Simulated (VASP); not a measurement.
# Ga2SnO (P6/mmm) in VASP: a series of runs

Runs on Ga2SnO. Level: PBE. Tasks: single point.

Program: VASP 6.6.1. These are calculated values, not measurements. Logs are shortened: lines on timing, memory, paths and dates and some standing lists are left out, and cuts for length are marked.

## Step 1: The cell of the first run

The structure is hexagonal, space group P6/mmm (No. 191). Conventional cell: a = 4.710 Å, b = 4.710 Å, c = 4.524 Å, α = 90.00°, β = 90.00°, γ = 120.00°. Within 3.6 Å of Ga (site symmetry -6m2) lie 3 Ga at 2.72 Å and 3 O at 2.72 Å and 6 Sn at 3.54 Å. Sn (site symmetry 6/mmm) has 2 O at 2.26 Å within 3.0 Å. O (site symmetry 6/mmm) has 2 Sn at 2.26 Å and 6 Ga at 2.72 Å within 3.0 Å.

The cell was generated, and may not be a known phase.

## Step 2: Single point, PBE

Contents of INCAR:

```
PREC = Accurate
ENCUT = 600
EDIFF = 1E-6
ISMEAR = 0
SIGMA = 0.15
LREAL = F
LASPH = T
NELM = 120
ALGO = Normal
ISIF = 2
LWAVE = F
LCHARG = F
GGA = PE
NBANDS = 31
GGA_COMPAT = F
```

Contents of KPOINTS:

```
Automatic mesh
0
Gamma
  4 4 3
```

Contents of POSCAR:

```
Ga2SnO
1.0
    4.7102132848      0.0000000000      0.0000000000
   -2.3551066424      4.0791643619      0.0000000000
    0.0000000000      0.0000000000      4.5240255450
Ga Sn O
2 1 1
Direct
    0.3333333333      0.6666666667      0.5000000000
    0.6666666667      0.3333333333      0.5000000000
    0.0000000000      0.0000000000      0.0000000000
    0.0000000000      0.0000000000      0.5000000000
```

Potentials or basis: VASP PAW PBE potentials, release 64 (Ga_d, Sn_d, O).

Launch:

```bash
> cat potpaw_PBE.64/Ga_d/POTCAR potpaw_PBE.64/Sn_d/POTCAR potpaw_PBE.64/O/POTCAR > POTCAR
> mpirun -np 1 vasp_std > vasp.out
```

OUTCAR:

```text
PREC = Accurate
   ENCUT = 600
   EDIFF = 1E-6
   ISMEAR = 0
   LREAL = F
   LASPH = T
   NELM = 120
   ISIF = 2
   GGA = PE

 ion  position               nearest neighbor table
   1  0.333  0.667  0.500-   2 2.72   2 2.72   2 2.72
   2  0.667  0.333  0.500-   1 2.72   1 2.72   1 2.72
   3  0.000  0.000  0.000-   4 2.26   4 2.26
   4  0.000  0.000  0.500-   3 2.26   3 2.26

  LATTYP: Found a hexagonal cell.
 ALAT       =     4.7102132848
 C/A-ratio  =     0.9604714843

  Lattice vectors:

 A1 = (   4.7102132848,   0.0000000000,   0.0000000000)
 A2 = (  -2.3551066424,   4.0791643619,   0.0000000000)
 A3 = (   0.0000000000,   0.0000000000,   4.5240255450)

Analysis of symmetry for initial positions (statically):
=====================================================================
 Subroutine PRICEL returns:
 Original cell was already a primitive cell.

 Routine SETGRP: Setting up the symmetry group for a
 hexagonal supercell.

 Subroutine GETGRP returns: Found 24 space group operations
 (whereof 24 operations were pure point group operations)
 out of a pool of 24 trial point group operations.

The static configuration has the point symmetry D_6h.

Analysis of symmetry for dynamics (positions and initial velocities):
=====================================================================
 Subroutine PRICEL returns:
 Original cell was already a primitive cell.

 Routine SETGRP: Setting up the symmetry group for a
 hexagonal supercell.

 Subroutine GETGRP returns: Found 24 space group operations
 (whereof 24 operations were pure point group operations)
 out of a pool of 24 trial point group operations.

The dynamic configuration has the point symmetry D_6h.

 Subroutine INISYM returns: Found 24 space group operations
 (whereof 24 operations are pure point group operations),
 and found     1 'primitive' translations

----------------------------------------------------------------------------------------

                                     Primitive cell

  volume of cell :      86.9234

  direct lattice vectors                    reciprocal lattice vectors
     4.710213285  0.000000000  0.000000000     0.212304611  0.122574124  0.000000000
    -2.355106642  4.079164362  0.000000000     0.000000000  0.245148249  0.000000000
     0.000000000  0.000000000  4.524025545     0.000000000  0.000000000  0.221042076

  length of vectors
     4.710213285  4.710213285  4.524025545     0.245148249  0.245148249  0.221042076

  position of ions in fractional coordinates (direct lattice)
     0.333333333  0.666666667  0.500000000
     0.666666667  0.333333333  0.500000000
     0.000000000  0.000000000  0.000000000
     0.000000000  0.000000000  0.500000000

  ion indices of the primitive-cell ions
   primitive index   ion index
                 1           1
                 2           2
                 3           3
                 4           4

----------------------------------------------------------------------------------------

 KPOINTS: Automatic mesh

Automatic generation of k-mesh.
 Grid dimensions read from file:
 generate k-points for:    4    4    3

 Generating k-lattice:

  Cartesian coordinates                     Fractional coordinates (reciprocal lattice)
     0.053076153  0.030643531  0.000000000     0.250000000  0.000000000  0.000000000
     0.000000000  0.061287062  0.000000000     0.000000000  0.250000000  0.000000000
     0.000000000  0.000000000  0.073680692     0.000000000  0.000000000  0.333333333

  Length of vectors
     0.061287062  0.061287062  0.073680692

  Shift w.r.t. Gamma in fractional coordinates (k-lattice)
     0.000000000  0.000000000  0.000000000

 Subroutine IBZKPT returns following result:
 ===========================================

 Found      8 irreducible k-points:

 Following reciprocal coordinates:
            Coordinates               Weight
  0.000000  0.000000  0.000000      1.000000
  0.250000 -0.000000  0.000000      6.000000
  0.500000 -0.000000  0.000000      3.000000
  0.250000  0.250000  0.000000      6.000000
  0.000000  0.000000  0.333333      2.000000
  0.250000 -0.000000  0.333333     12.000000
  0.500000 -0.000000  0.333333      6.000000
  0.250000  0.250000  0.333333     12.000000
   k-points           NKPTS =      8   k-points in BZ     NKDIM =      8   number of bands    NBANDS=     31
   number of dos      NEDOS =    301   number of ions     NIONS =      4
   total plane-waves  NPLWV =  57600
   dimension x,y,z NGX =    40 NGY =   40 NGZ =   36
   dimension x,y,z NGXF=    80 NGYF=   80 NGZF=   72
   ions per type =               2   1   1
   NGX,Y,Z   is equivalent  to a cutoff of  14.12, 14.12, 13.23 a.u.
   NGXF,Y,Z  is equivalent  to a cutoff of  28.24, 28.24, 26.46 a.u.
 SYSTEM =  unknown system
   PREC   = accura    normal or accurate (medium, high low for compatibility)
   ISTART =      0    job   : 0-new  1-cont  2-samecut
   ICHARG =      2    charge: 1-file 2-atom 10-const
   ISPIN  =      1    spin polarized calculation?
   LNONCOLLINEAR =      F non collinear calculations
   LSORBIT =      F    spin-orbit coupling
   LASPH  =      T    aspherical Exc in radial PAW
   ENCUT  =  600.0 eV  44.10 Ry    6.64 a.u.   9.41  9.41  9.04*2*pi/ulx,y,z
   NELM   =    120;   NELMIN=  2; NELMDL= -5     # of ELM steps
   EDIFF  = 0.1E-05   stopping-criterion for ELM
   LREAL  =      F    real-space projection
   EDIFFG = 0.1E-04   stopping-criterion for IOM
   NSW    =      0    number of steps for IOM
   IBRION =     -1    ionic relax: 0-MD 1-quasi-New 2-CG
   NFREE  =      0    steps in history (QN), initial steepest desc. (CG)
   ISIF   =      2    stress and relaxation
   ISYM   =      2    0-nonsym 1-usesym 2-fastsym
   POTIM  = 0.5000    time-step for ionic-motion
   TEBEG  =    0.0;   TEEND  =   0.0 temperature during run
   PSTRESS=    0.0 pullay stress
   NELECT =      46.0000    total number of electrons
   NUPDOWN=      -1.0000    fix difference up-down
   EMIN   =  10.00;   EMAX   =-10.00  energy-range for DOS
   EFERMI =   0.00;   METHOD = LEGACY
   ISMEAR =     0;   SIGMA  =   0.15  broadening in eV -4-tet -1-fermi 0-gaus
   EFERMI_NEDOS =   21; number of points for ismear=-14 and -15
   IALGO  =     38    algorithm
   IMIX   =      4    mixing-type and parameters
     AMIX     =   0.40;   BMIX     =  1.00
     AMIX_MAG =   1.60;   BMIX_MAG =  1.00
  volume/ion in A,a.u.               =      21.73       146.65
  Fermi-wavevector in a.u.,A,eV,Ry     =   1.324184  2.502346 23.857334  1.753465
  Thomas-Fermi vector in A             =   2.453738
   LORBIT       =      0    0 simple, 1 ext, 2 COOP (PROOUT), +10 PAW based schemes
   GGA     = PE    functional components
   LHFCALC =     F    Hartree Fock is set to
   AEXX    =    0.0000 exact exchange contribution
   IVDW    =     0    specifies the selected vdW correction
   LEPSILON=     F    determine dielectric tensor
   LRPA    =     F    only Hartree local field effects (RPA)
 non-spin polarized calculation
 Gauss-broadening in eV      SIGMA  =   0.15
  energy-cutoff  :      600.00
  volume of cell :       86.92
 maximum number of plane-waves:      2912
 NGX is ok and might be reduce to    40

 number of electron      46.0000009 magnetization

 Free energy of the ion-electron system (eV)
  ---------------------------------------------------
  ext. energy  EPLUGINS =         0.00000000
  ---------------------------------------------------
  free energy    TOTEN  =       -14.90776717 eV

  energy without entropy =      -14.89097250  energy(sigma->0) =      -14.89936983

 E-fermi :   4.7329     XC(G=0):  -9.8396

 val. band max:        4.7250280177   @ k =   0.2500   0.2500   0.0000
 cond. band min:       4.8115901750   @ k =   0.0000   0.0000   0.3333
 fundamental gap:      0.0865621574
 Fermi energy:         4.7329165139

 k-point     1 :       0.0000    0.0000    0.0000
  band No.  band energies     occupation
      1     -16.8651      2.00000
      2     -16.7698      2.00000
      3     -16.7698      2.00000
      4     -16.6787      2.00000
      5     -16.6787      2.00000
      6     -13.0770      2.00000
[... 23 lines left out ...]
     30      13.2926      0.00000
     31      13.2926      0.00000

 k-point     2 :       0.2500   -0.0000    0.0000
  band No.  band energies     occupation
      1     -16.8638      2.00000
      2     -16.7699      2.00000
      3     -16.7677      2.00000
      4     -16.6796      2.00000
      5     -16.6790      2.00000
      6     -13.0436      2.00000
[... 23 lines left out ...]
     30      12.0191      0.00000
     31      12.3634      0.00000

 k-point     3 :       0.5000   -0.0000    0.0000
  band No.  band energies     occupation
      1     -16.8624      2.00000
      2     -16.7701      2.00000
      3     -16.7656      2.00000
      4     -16.6805      2.00000
      5     -16.6793      2.00000
      6     -13.0117      2.00000
[... 23 lines left out ...]
     30      11.8556      0.00000
     31      11.9511      0.00000

 k-point     4 :       0.2500    0.2500    0.0000
  band No.  band energies     occupation
      1     -16.8624      2.00000
      2     -16.7690      2.00000
      3     -16.7667      2.00000
      4     -16.6802      2.00000
      5     -16.6796      2.00000
      6     -13.0127      2.00000
[... 23 lines left out ...]
     30      10.9945      0.00000
     31      13.0502      0.00000

 k-point     5 :       0.0000    0.0000    0.3333
  band No.  band energies     occupation
      1     -16.7697      2.00000
      2     -16.7697      2.00000
      3     -16.7333      2.00000
      4     -16.6828      2.00000
      5     -16.6828      2.00000
      6     -13.2477      2.00000
[... 23 lines left out ...]
     30      10.9581      0.00000
     31      10.9581      0.00000

 k-point     6 :       0.2500   -0.0000    0.3333
  band No.  band energies     occupation
      1     -16.7698      2.00000
      2     -16.7676      2.00000
      3     -16.7322      2.00000
      4     -16.6840      2.00000
      5     -16.6830      2.00000
      6     -13.2183      2.00000
[... 23 lines left out ...]
     30      11.5131      0.00000
     31      12.0885      0.00000

 k-point     7 :       0.5000   -0.0000    0.3333
  band No.  band energies     occupation
      1     -16.7698      2.00000
      2     -16.7655      2.00000
      3     -16.7310      2.00000
      4     -16.6851      2.00000
      5     -16.6833      2.00000
      6     -13.1903      2.00000
[... 23 lines left out ...]
     30      12.1976      0.00000
     31      12.8869      0.00000

 k-point     8 :       0.2500    0.2500    0.3333
  band No.  band energies     occupation
      1     -16.7687      2.00000
      2     -16.7666      2.00000
      3     -16.7311      2.00000
      4     -16.6847      2.00000
      5     -16.6837      2.00000
      6     -13.1911      2.00000
[... 23 lines left out ...]
     30      11.3585      0.00000
     31      12.8747      0.00000

------------------------ aborting loop because EDIFF is reached ----------------------------------------

  FORCE on cell =-STRESS in cart. coord.  units (eV):
  Direction    XX          YY          ZZ          XY          YZ          ZX
  --------------------------------------------------------------------------------------
  -------------------------------------------------------------------------------------
  Total        0.2592086      0.2592086     -0.0425462     -0.0000000      0.0000000      0.0000000
  in kB        4.7777476      4.7777476     -0.7842135     -0.0000000      0.0000000      0.0000000
  external PRESSURE =       2.9237606 kB  Pullay stress =       0.0000000 kB

 VOLUME and BASIS-vectors are now :
 -----------------------------------------------------------------------------
  energy-cutoff  :      600.00
  volume of cell :       86.92
      direct lattice vectors                 reciprocal lattice vectors
     4.710213285  0.000000000  0.000000000     0.212304611  0.122574124  0.000000000
    -2.355106642  4.079164362  0.000000000     0.000000000  0.245148249  0.000000000
     0.000000000  0.000000000  4.524025545     0.000000000  0.000000000  0.221042076

 POSITION                                       TOTAL-FORCE (eV/Angst)
 -----------------------------------------------------------------------------------
     -0.00000      2.71944      2.26201        -0.000000      0.000000     -0.000000
      2.35511      1.35972      2.26201         0.000000     -0.000000      0.000000
      0.00000      0.00000      0.00000         0.000000      0.000000     -0.000000
      0.00000      0.00000      2.26201        -0.000000      0.000000     -0.000000
 -----------------------------------------------------------------------------------
    total drift:                               -0.000000      0.000000      0.000000

  FREE ENERGIE OF THE ION-ELECTRON SYSTEM (eV)
  ---------------------------------------------------
  free  energy   TOTEN  =       -14.9077671664 eV

  energy  without entropy=      -14.8909724990  energy(sigma->0) =      -14.89936983
```

Wall time 24 s (1 thread of Intel Xeon 8481C, shared host); peak memory 0.24 GiB.

Results:

| Property | Result |
| --- | --- |
| Free energy | -14.9078 eV |
| Pressure | 0.3 GPa |
| Band gap on the k mesh | zero (bands 23 and 24 overlap by 1.39 eV) |

Caveat: the k points lie up to 0.46 Å⁻¹ apart, too coarse for converged energies and pressures of a metal; spin-orbit coupling is left out, which moves the levels of the heavy elements.

## Step 3: Single point, PBE

This run uses another cell than the first one, of 22.26 Å³/atom.

INCAR is that of step 2.

Contents of KPOINTS:

```
regular mesh
0
Gamma
  5 5 2
```

Contents of POSCAR:

```
Ga2SnO
1.0
    3.3459227812      0.0000000000      0.0000000000
   -1.6729613906      2.8976541276      0.0000000000
    0.0000000000      0.0000000000      9.1839336932
Ga Sn O
2 1 1
Direct
    0.0000000000      0.0000000000      0.6940527889
    0.0000000000      0.0000000000      0.3059472111
    0.0000000000      0.0000000000      0.0000000000
    0.0000000000      0.0000000000      0.5000000000
```

Potentials or basis: VASP PAW PBE potentials, release 64 (Ga_d, Sn_d, O).

Launch:

```bash
> cat potpaw_PBE.64/Ga_d/POTCAR potpaw_PBE.64/Sn_d/POTCAR potpaw_PBE.64/O/POTCAR > POTCAR
> mpirun -np 1 vasp_std > vasp.out
```

Run time: 34 s. Hardware: 1 thread of Intel Xeon 8481C, shared host; peak memory 0.25 GiB.

Results (log left out):

```yaml
Free_energy: -15.8437 eV
Pressure: 0.0 GPa
Largest_force: 0.012 eV/Å
Band_gap_on_the_k_mesh: zero (bands 23 and 24 overlap by 2.28 eV)
```

Forces on the atoms (eV/Å):
```
Ga   0.000  0.000 -0.012
Ga   0.000  0.000  0.012
Sn   0.000  0.000  0.000
O    0.000  0.000  0.000
```

Stress tensor (GPa, compression positive):
```
-0.16  0.00  0.00
 0.00 -0.16  0.00
 0.00  0.00  0.36
```

Levels at points of the mesh, in eV from the Fermi level:
```csv
k point,band 20,band 21,band 22,band 23,band 24,band 25,band 26,band 27
"(0.00, 0.00, 0.00)",-4.94,-2.34,-2.34,1.22,3.55,6.51,6.51,7.85
"(0.00, 0.00, 0.50)",-2.65,-2.34,-2.34,-0.70,6.06,6.32,6.36,6.36
```

Caveat: the k points lie up to 0.43 Å⁻¹ apart, too coarse for converged energies and pressures of a metal; spin-orbit coupling is left out, which moves the levels of the heavy elements.

The gap in the log of VASP goes by the Fermi energy; the results here count the filled bands.